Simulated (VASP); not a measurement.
# Ta5N in VASP: further runs

Runs on Ta5N. Level: PBE. Tasks: single point.

All numbers are computed with VASP 6.6.1; they aren't measurements. Logs are shortened: lines on timing, memory, paths and dates and some standing lists are left out, and cuts for length are marked.

**1. The cell of the first run**

The structure is hexagonal, space group P-62m (No. 189). Conventional cell: a = 4.968 Å, b = 4.968 Å, c = 4.754 Å, α = 90.00°, β = 90.00°, γ = 120.00°. Ta (site symmetry m2m) has 10 Ta at 2.85 to 2.90 Å and 2 N at 2.89 Å within 3.8 Å. Ta (site symmetry -6) has 9 Ta at 2.87 to 2.90 Å and 3 N at 2.87 Å within 3.8 Å. N (site symmetry -62m) has 12 Ta at 2.87 to 2.89 Å within 3.8 Å.

The cell was generated, and may not be a known phase.

**2. Single point, PBE**

Contents of INCAR:

```
ALGO = Normal ; EDIFF = 1E-6
ENCUT = 600 ; GGA = PE
GGA_COMPAT = False ; ISIF = 2
ISMEAR = 0 ; LASPH = True
LCHARG = False ; LREAL = False
LWAVE = False ; NBANDS = 39
NELM = 120 ; PREC = Accurate
SIGMA = 0.2
```

Contents of KPOINTS:

```
k-points
0
Gamma
  4 4 4
```

Contents of POSCAR:

```
Ta5N
1.0
    4.9681025306      0.0000000000      0.0000000000
   -2.4840512653      4.3025030001      0.0000000000
    0.0000000000      0.0000000000      4.7535671932
Ta N
5 1
Direct
    0.3316439886      0.0000000000      0.5000000000
    0.6683560114      0.6683560114      0.5000000000
    0.0000000000      0.3316439886      0.5000000000
    0.3333333333      0.6666666667      0.0000000000
    0.6666666667      0.3333333333      0.0000000000
    0.0000000000      0.0000000000      0.0000000000
```

Potentials or basis: VASP PAW PBE potentials, release 64 (Ta_pv, N).

The run is started by

```bash
> cat potpaw_PBE.64/Ta_pv/POTCAR potpaw_PBE.64/N/POTCAR > POTCAR
> mpirun -np 1 vasp_std > vasp.out
```

OUTCAR:

```text
EDIFF = 1E-6
   ENCUT = 600
   GGA = PE
   ISIF = 2
   ISMEAR = 0
   LASPH = True
   LREAL = False
   NELM = 120
   PREC = Accurate

 ion  position               nearest neighbor table
   1  0.332  0.000  0.500-   3 2.85   2 2.85   3 2.88   2 2.88   2 2.88   3 2.88   4 2.90   4 2.90
                             5 2.90   5 2.90
   2  0.668  0.668  0.500-   3 2.85   1 2.85   1 2.88   3 2.88   3 2.88   1 2.88   5 2.90   5 2.90
                             4 2.90   4 2.90
   3  0.000  0.332  0.500-   2 2.85   1 2.85   1 2.88   2 2.88   2 2.88   1 2.88   5 2.90   5 2.90
                             4 2.90   4 2.90
   4  0.333  0.667  0.000-   5 2.87   5 2.87   5 2.87   1 2.90   1 2.90   3 2.90   3 2.90   2 2.90
                             2 2.90
   5  0.667  0.333  0.000-   4 2.87   4 2.87   4 2.87   3 2.90   3 2.90   1 2.90   1 2.90   2 2.90
                             2 2.90
   6  0.000  0.000  0.000-

  LATTYP: Found a hexagonal cell.
 ALAT       =     4.9681025306
 C/A-ratio  =     0.9568174497

  Lattice vectors:

 A1 = (   4.9681025306,   0.0000000000,   0.0000000000)
 A2 = (  -2.4840512653,   4.3025030001,   0.0000000000)
 A3 = (   0.0000000000,   0.0000000000,   4.7535671932)

Analysis of symmetry for initial positions (statically):
=====================================================================
 Subroutine PRICEL returns:
 Original cell was already a primitive cell.

 Routine SETGRP: Setting up the symmetry group for a
 hexagonal supercell.

 Subroutine GETGRP returns: Found 12 space group operations
 (whereof 12 operations were pure point group operations)
 out of a pool of 24 trial point group operations.

The static configuration has the point symmetry D_3h.

Analysis of symmetry for dynamics (positions and initial velocities):
=====================================================================
 Subroutine PRICEL returns:
 Original cell was already a primitive cell.

 Routine SETGRP: Setting up the symmetry group for a
 hexagonal supercell.

 Subroutine GETGRP returns: Found 12 space group operations
 (whereof 12 operations were pure point group operations)
 out of a pool of 24 trial point group operations.

The dynamic configuration has the point symmetry D_3h.

 Subroutine INISYM returns: Found 12 space group operations
 (whereof 12 operations are pure point group operations),
 and found     1 'primitive' translations

----------------------------------------------------------------------------------------

                                     Primitive cell

  volume of cell :     101.6088

  direct lattice vectors                    reciprocal lattice vectors
     4.968102531  0.000000000  0.000000000     0.201284091  0.116211424  0.000000000
    -2.484051265  4.302503000  0.000000000     0.000000000  0.232422848  0.000000000
     0.000000000  0.000000000  4.753567193     0.000000000  0.000000000  0.210368332

  length of vectors
     4.968102531  4.968102531  4.753567193     0.232422848  0.232422848  0.210368332

  position of ions in fractional coordinates (direct lattice)
     0.331643989  0.000000000  0.500000000
     0.668356011  0.668356011  0.500000000
     0.000000000  0.331643989  0.500000000
     0.333333333  0.666666667  0.000000000
     0.666666667  0.333333333  0.000000000
     0.000000000  0.000000000  0.000000000

  ion indices of the primitive-cell ions
   primitive index   ion index
                 1           1
                 2           2
                 3           3
                 4           4
                 5           5
                 6           6

----------------------------------------------------------------------------------------

 KPOINTS: k-points

Automatic generation of k-mesh.
 Grid dimensions read from file:
 generate k-points for:    4    4    4

 Generating k-lattice:

  Cartesian coordinates                     Fractional coordinates (reciprocal lattice)
     0.050321023  0.029052856  0.000000000     0.250000000  0.000000000  0.000000000
     0.000000000  0.058105712  0.000000000     0.000000000  0.250000000  0.000000000
     0.000000000  0.000000000  0.052592083     0.000000000  0.000000000  0.250000000

  Length of vectors
     0.058105712  0.058105712  0.052592083

  Shift w.r.t. Gamma in fractional coordinates (k-lattice)
     0.000000000  0.000000000  0.000000000

 Subroutine IBZKPT returns following result:
 ===========================================

 Found     12 irreducible k-points:

 Following reciprocal coordinates:
            Coordinates               Weight
  0.000000  0.000000  0.000000      1.000000
  0.250000  0.000000  0.000000      6.000000
  0.500000  0.000000  0.000000      3.000000
  0.250000  0.250000  0.000000      6.000000
  0.000000  0.000000  0.250000      2.000000
  0.250000  0.000000  0.250000     12.000000
  0.500000  0.000000  0.250000      6.000000
  0.250000  0.250000  0.250000     12.000000
  0.000000  0.000000  0.500000      1.000000
  0.250000  0.000000  0.500000      6.000000
  0.500000  0.000000  0.500000      3.000000
  0.250000  0.250000  0.500000      6.000000
   k-points           NKPTS =     12   k-points in BZ     NKDIM =     12   number of bands    NBANDS=     39
   number of dos      NEDOS =    301   number of ions     NIONS =      6
   total plane-waves  NPLWV =  64000
   dimension x,y,z NGX =    40 NGY =   40 NGZ =   40
   dimension x,y,z NGXF=    80 NGYF=   80 NGZF=   80
   ions per type =               5   1
   NGX,Y,Z   is equivalent  to a cutoff of  13.39, 13.39, 13.99 a.u.
   NGXF,Y,Z  is equivalent  to a cutoff of  26.77, 26.77, 27.98 a.u.
 SYSTEM =  unknown system
   PREC   = accura    normal or accurate (medium, high low for compatibility)
   ISTART =      0    job   : 0-new  1-cont  2-samecut
   ICHARG =      2    charge: 1-file 2-atom 10-const
   ISPIN  =      1    spin polarized calculation?
   LNONCOLLINEAR =      F non collinear calculations
   LSORBIT =      F    spin-orbit coupling
   LASPH  =      T    aspherical Exc in radial PAW
   ENCUT  =  600.0 eV  44.10 Ry    6.64 a.u.   9.92  9.92  9.49*2*pi/ulx,y,z
   NELM   =    120;   NELMIN=  2; NELMDL= -5     # of ELM steps
   EDIFF  = 0.1E-05   stopping-criterion for ELM
   LREAL  =      F    real-space projection
   EDIFFG = 0.1E-04   stopping-criterion for IOM
   NSW    =      0    number of steps for IOM
   IBRION =     -1    ionic relax: 0-MD 1-quasi-New 2-CG
   NFREE  =      0    steps in history (QN), initial steepest desc. (CG)
   ISIF   =      2    stress and relaxation
   ISYM   =      2    0-nonsym 1-usesym 2-fastsym
   POTIM  = 0.5000    time-step for ionic-motion
   TEBEG  =    0.0;   TEEND  =   0.0 temperature during run
   PSTRESS=    0.0 pullay stress
   NELECT =      60.0000    total number of electrons
   NUPDOWN=      -1.0000    fix difference up-down
   EMIN   =  10.00;   EMAX   =-10.00  energy-range for DOS
   EFERMI =   0.00;   METHOD = LEGACY
   ISMEAR =     0;   SIGMA  =   0.20  broadening in eV -4-tet -1-fermi 0-gaus
   EFERMI_NEDOS =   21; number of points for ismear=-14 and -15
   IALGO  =     38    algorithm
   IMIX   =      4    mixing-type and parameters
     AMIX     =   0.40;   BMIX     =  1.00
     AMIX_MAG =   1.60;   BMIX_MAG =  1.00
  volume/ion in A,a.u.               =      16.93       114.28
  Fermi-wavevector in a.u.,A,eV,Ry     =   1.373456  2.595456 25.665782  1.886382
  Thomas-Fermi vector in A             =   2.498971
   LORBIT       =      0    0 simple, 1 ext, 2 COOP (PROOUT), +10 PAW based schemes
   GGA     = PE    functional components
   LHFCALC =     F    Hartree Fock is set to
   AEXX    =    0.0000 exact exchange contribution
   IVDW    =     0    specifies the selected vdW correction
   LEPSILON=     F    determine dielectric tensor
   LRPA    =     F    only Hartree local field effects (RPA)
 non-spin polarized calculation
 Gauss-broadening in eV      SIGMA  =   0.20
  energy-cutoff  :      600.00
  volume of cell :      101.61
 maximum number of plane-waves:      3414
 NGX is ok and might be reduce to    40
   NGX = 19   NGY = 19   NGZ = 19

 number of electron      59.9999998 magnetization

 Free energy of the ion-electron system (eV)
  ---------------------------------------------------
  ext. energy  EPLUGINS =         0.00000000
  ---------------------------------------------------
  free energy    TOTEN  =       -62.76092581 eV

  energy without entropy =      -62.62903879  energy(sigma->0) =      -62.69498230

 E-fermi :   5.5579     XC(G=0): -12.3368

 val. band max:        5.5534987256   @ k =   0.5000   0.0000   0.2500
 cond. band min:       5.5954878201   @ k =   0.2500   0.2500   0.0000
 fundamental gap:      0.0419890945
 Fermi energy:         5.5579098228

 k-point     1 :       0.0000    0.0000    0.0000
  band No.  band energies     occupation
      1     -29.2066      2.00000
      2     -28.9771      2.00000
      3     -28.9771      2.00000
      4     -28.7676      2.00000
      5     -28.7661      2.00000
      6     -28.6850      2.00000
[... 31 lines left out ...]
     38       8.3437      0.00000
     39       9.3616      0.00000

 k-point     2 :       0.2500    0.0000    0.0000
  band No.  band energies     occupation
      1     -29.1440      2.00000
      2     -29.0620      2.00000
      3     -28.9544      2.00000
      4     -28.8449      2.00000
      5     -28.8218      2.00000
      6     -28.7190      2.00000
[... 31 lines left out ...]
     38       8.4712      0.00000
     39       8.7798      0.00000

 k-point     3 :       0.5000    0.0000    0.0000
  band No.  band energies     occupation
      1     -29.1329      2.00000
      2     -29.0332      2.00000
      3     -28.9007      2.00000
      4     -28.8746      2.00000
      5     -28.7753      2.00000
      6     -28.6679      2.00000
[... 328 lines left out ...]
 k-point    11 :       0.5000    0.0000    0.5000
  band No.  band energies     occupation
      1     -29.2312      2.00000
      2     -29.0806      2.00000
      3     -28.9561      2.00000
      4     -28.9107      2.00000
      5     -28.7228      2.00000
      6     -28.7079      2.00000
[... 31 lines left out ...]
     38       8.7553      0.00000
     39       8.7813      0.00000

 k-point    12 :       0.2500    0.2500    0.5000
  band No.  band energies     occupation
      1     -29.1260      2.00000
      2     -29.1036      2.00000
      3     -29.0388      2.00000
      4     -28.9014      2.00000
      5     -28.7597      2.00000
      6     -28.7160      2.00000
[... 31 lines left out ...]
     38       8.6210      0.00000
     39       8.8609      0.00000

------------------------ aborting loop because EDIFF is reached ----------------------------------------

  FORCE on cell =-STRESS in cart. coord.  units (eV):
  Direction    XX          YY          ZZ          XY          YZ          ZX
  --------------------------------------------------------------------------------------
  -------------------------------------------------------------------------------------
  Total       -0.1029908     -0.1029908      0.2670815      0.0000000      0.0000000      0.0000000
  in kB       -1.6239682     -1.6239682      4.2113665      0.0000000      0.0000000      0.0000000
  external PRESSURE =       0.3211434 kB  Pullay stress =       0.0000000 kB

 VOLUME and BASIS-vectors are now :
 -----------------------------------------------------------------------------
  energy-cutoff  :      600.00
  volume of cell :      101.61
      direct lattice vectors                 reciprocal lattice vectors
     4.968102531  0.000000000  0.000000000     0.201284091  0.116211424  0.000000000
    -2.484051265  4.302503000  0.000000000     0.000000000  0.232422848  0.000000000
     0.000000000  0.000000000  4.753567193     0.000000000  0.000000000  0.210368332

 POSITION                                       TOTAL-FORCE (eV/Angst)
 -----------------------------------------------------------------------------------
      1.64764      0.00000      2.37678         0.007600      0.000000      0.000000
      1.66023      2.87560      2.37678        -0.003800     -0.006581     -0.000000
     -0.82382      1.42690      2.37678        -0.003800      0.006581      0.000000
     -0.00000      2.86834      0.00000         0.000000      0.000000      0.000000
      2.48405      1.43417      0.00000         0.000000      0.000000      0.000000
      0.00000      0.00000      0.00000        -0.000000      0.000000      0.000000
 -----------------------------------------------------------------------------------
    total drift:                                0.000000      0.000000      0.000000

  FREE ENERGIE OF THE ION-ELECTRON SYSTEM (eV)
  ---------------------------------------------------
  free  energy   TOTEN  =       -62.7609258066 eV

  energy  without entropy=      -62.6290387860  energy(sigma->0) =      -62.69498230
```

It took 44 s on 1 thread of Intel Xeon 8481C, shared host; peak memory 0.26 GiB.

What came out:

```
Free energy            : -62.7609 eV
Pressure               : 0.0 GPa
Largest force          : 0.008 eV/Å
Band gap on the k mesh : zero (bands 30 and 31 overlap by 1.27 eV)
```

Forces on the atoms (eV/Å):
```
Ta   0.008  0.000  0.000
Ta  -0.004 -0.007  0.000
Ta  -0.004  0.007  0.000
Ta   0.000  0.000  0.000
Ta   0.000  0.000  0.000
N    0.000  0.000  0.000
```

Stress tensor (GPa, compression positive):
```
-0.16  0.00  0.00
 0.00 -0.16  0.00
 0.00  0.00  0.42
```

Caveat: the k points lie up to 0.37 Å⁻¹ apart, too coarse for converged energies and pressures of a metal; spin-orbit coupling is left out, which moves the levels of the heavy elements.

**3. Single point, PBE**

This run uses another cell than the first one, of 19.63 Å³/atom.

Contents of INCAR:

```
ALGO = Normal
EDIFF = 1E-6
ENCUT = 600
GGA = PE
GGA_COMPAT = F
ISIF = 2
ISMEAR = 0
LASPH = T
LCHARG = T
LELF = T
LREAL = F
LVHAR = T
LWAVE = F
NBANDS = 39
NELM = 120
PREC = Accurate
SIGMA = 0.2
```

Contents of KPOINTS:

```
k-points
0
Gamma
  4 4 3
```

Contents of POSCAR:

```
Ta5N
1.0
    5.5041123184      0.0000000000      0.0000000000
   -2.7520561592      4.7667010930      0.0000000000
    0.0000000000      0.0000000000      4.4887139247
Ta N
5 1
Direct
    0.3333333333      0.6666666667      0.9998470780
    0.6666666667      0.3333333333      0.0001529220
    0.6484351355      0.0000000000      0.5000000000
    0.0000000000      0.6484351355      0.5000000000
    0.3515648645      0.3515648645      0.5000000000
    0.0000000000      0.0000000000      0.5000000000
```

Potentials or basis: VASP PAW PBE potentials, release 64 (Ta_pv, N).

The run is started by

```bash
> cat potpaw_PBE.64/Ta_pv/POTCAR potpaw_PBE.64/N/POTCAR > POTCAR
> mpirun -np 1 vasp_std > vasp.out
```

Wall time 56 s (1 thread of Intel Xeon 8481C, shared host); peak memory 0.28 GiB.

It converged, with:

```yaml
Free_energy: -65.6240 eV
Pressure: 0.3 GPa
Largest_force: 0.080 eV/Å
Band_gap_on_the_k_mesh: zero (bands 30 and 31 overlap by 0.84 eV)
```

Forces on the atoms (eV/Å):
```
Ta   0.000  0.000  0.007
Ta   0.000  0.000 -0.007
Ta  -0.080  0.000  0.000
Ta   0.040 -0.069  0.000
Ta   0.040  0.069  0.000
N    0.000  0.000  0.000
```

Stress tensor (GPa, compression positive):
```
0.48 0.00 0.00
0.00 0.48 0.00
0.00 0.00 0.01
```

Levels at points of the mesh, in eV from the Fermi level:
```
           k point  band 26  band 27  band 28  band 29  band 30  band 31  band 32  band 33  band 34  band 35
(0.00, 0.00, 0.00)    -2.13    -1.82    -1.82    -0.41     0.58     0.58     1.08     1.08     1.38     2.07
(0.50, 0.00, 0.00)    -1.69    -1.46    -1.17    -1.03    -0.67     0.23     0.91     1.07     1.17     1.88
```

Caveat: the k points lie up to 0.47 Å⁻¹ apart, too coarse for converged energies and pressures of a metal; spin-orbit coupling is left out, which moves the levels of the heavy elements.

**4. Single point, PBE**

Contents of INCAR:

```
  PREC = Accurate
  ENCUT = 600
  EDIFF = 1E-6
  ISMEAR = 0
  SIGMA = 0.2
  LREAL = F
  LASPH = T
  NELM = 120
  ALGO = Normal
  ISIF = 2
  LWAVE = F
  LCHARG = F
  GGA = PE
  NBANDS = 39
  GGA_COMPAT = F
```

Contents of KPOINTS:

```
Automatic mesh
0
Gamma
  4 4 3
```

Contents of POSCAR:

```
Ta5N
1.0
    4.9689257000      0.0000000000      0.0000000000
   -2.4844628500      4.3032158857      0.0000000000
    0.0000000000      0.0000000000      4.7437854530
Ta N
5 1
Direct
    0.0000000000      0.6685693174      0.0000000000
    0.3333333333      0.6666666667      0.5000000000
    0.6685693174      0.0000000000      0.0000000000
    0.6666666667      0.3333333333      0.5000000000
    0.3314306826      0.3314306826      0.0000000000
    0.0000000000      0.0000000000      0.5000000000
```

The run is started by

```bash
> cat potpaw_PBE.64/Ta_pv/POTCAR potpaw_PBE.64/N/POTCAR > POTCAR
> mpirun -np 1 vasp_std > vasp.out
```

Wall time 38 s (1 thread of Intel Xeon 8481C, shared host); peak memory 0.25 GiB.

It converged, with:

```
Free energy            : -62.8218 eV
Pressure               : 0.1 GPa
Largest force          : 0.012 eV/Å
Band gap on the k mesh : zero (bands 30 and 31 overlap by 1.10 eV)
```

Forces on the atoms (eV/Å):
```
Ta  -0.006  0.010  0.000
Ta   0.000  0.000  0.000
Ta   0.012  0.000  0.000
Ta   0.000  0.000  0.000
Ta  -0.006 -0.010  0.000
N    0.000  0.000  0.000
```

Stress tensor (GPa, compression positive):
```
-0.10  0.00  0.00
 0.00 -0.10  0.00
 0.00  0.00  0.54
```

Levels at points of the mesh, in eV from the Fermi level:
| k point | band 28 | band 29 | band 30 | band 31 | band 32 | band 33 |
| --- | --- | --- | --- | --- | --- | --- |
| (0.00, 0.00, 0.00) | -0.43 | 0.22 | 0.70 | 0.70 | 0.76 | 0.76 |
| (0.50, 0.00, 0.00) | -1.24 | -0.89 | 0.10 | 0.16 | 0.45 | 1.11 |

Caveat: the k points lie up to 0.44 Å⁻¹ apart, too coarse for converged energies and pressures of a metal; spin-orbit coupling is left out, which moves the levels of the heavy elements.

**5. Overview**

```csv
cell,k mesh,gap on the mesh (eV),pressure (GPa),largest force (eV/Å)
"a = 4.968, b = 4.968, c = 4.754 Å, angles 90.0, 90.0, 120.0°, 6 atoms, atomic positions A",4 × 4 × 4,none,0.0,0.01
"a = 5.504, b = 5.504, c = 4.489 Å, angles 90.0, 90.0, 120.0°, 6 atoms, atomic positions B",4 × 4 × 3,none,0.3,0.08
"a = 4.969, b = 4.969, c = 4.744 Å, angles 90.0, 90.0, 120.0°, 6 atoms, atomic positions C",4 × 4 × 3,none,0.1,0.01
```

Alike in all rows: task single point; level PBE; potentials or basis VASP PAW PBE potentials, release 64 (Ta_pv, N); no spin polarisation; cutoff (eV) 600; smearing gaussian 0.2 eV.

Caveats: all runs use coarse meshes; spin-orbit coupling is left out, which moves the levels of the heavy elements.

Total energies depend on the potentials used, so only differences within one code and one set of settings carry meaning.

The gap in the log of VASP goes by the Fermi energy; the results here count the filled bands.